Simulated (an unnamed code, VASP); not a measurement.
One calculation of HgTe, two programs

```
Hg Te
1.0
     4.60452    0.00000    0.00000
     0.00000    6.51177    0.00000
     0.00000    0.00000   24.20904
Hg Te
5 5
Direct
  0.50000 0.44749 0.33434
  0.00000 0.02447 0.39976
  0.50000 0.50854 0.50000
  0.00000 0.02441 0.60026
  0.50000 0.44749 0.66566
  0.00000 0.24771 0.30150
  0.50000 0.77212 0.40718
  0.00000 0.25794 0.50000
  0.50000 0.77210 0.59281
  0.00000 0.24773 0.69850
```

Alike in both runs: functional PBEsol; k mesh 8 × 6 × 1; occupations gaussian, width 0.1 eV; no spin polarisation.

The unnamed code relaxed the structure, and its values are those at the end. VASP's run is a single point on that final structure, the one shown.

|  | VASP | unnamed code |
| --- | --- | --- |
| version | VASP 6.6.1 | unnamed code |
| potentials or method | VASP PAW PBE potentials, release 64 (Hg, Te) | scalar-relativistic, plane waves, PAW |
| plane-wave cutoff (eV) | 520 | 420 |
| valence electrons in the cell | 90 | 180 |

```csv
,VASP,unnamed code,unnamed code less VASP
gap on the k mesh at the Fermi level (eV),0.38,0.38,+0.004
least direct gap on the mesh (eV),0.38,0.38,+0.004
rms of the force components (eV/Å),0.011,0.005,-0.0062
```

VASP's potentials were made for PBE, not for PBEsol. VASP's potentials hold 90 valence electrons a cell and the unnamed code's 180, so a difference there can come from the potentials and not from the codes.

Spin-orbit coupling is off throughout.

How long it took:

|  | unnamed code | VASP |
| --- | --- | --- |
| wall time | 8.3 min | not given |
| run on | 1 thread | 1 core |
| processor | Intel Xeon 6975P-C (Granite Rapids) | virtual AMD Turin |
| launch command | `dft run input.yaml --threads 1 --pin off --max-ram 2560MiB --backend cpu --events-out ev --progress --plain --runs-dir out` | `mpirun -np 1 vasp_std > vasp.out` |

Each run was timed once on a shared host, so it is rough. The unnamed code's time covers its whole relaxation, of 6 steps. The unnamed code was a development build.
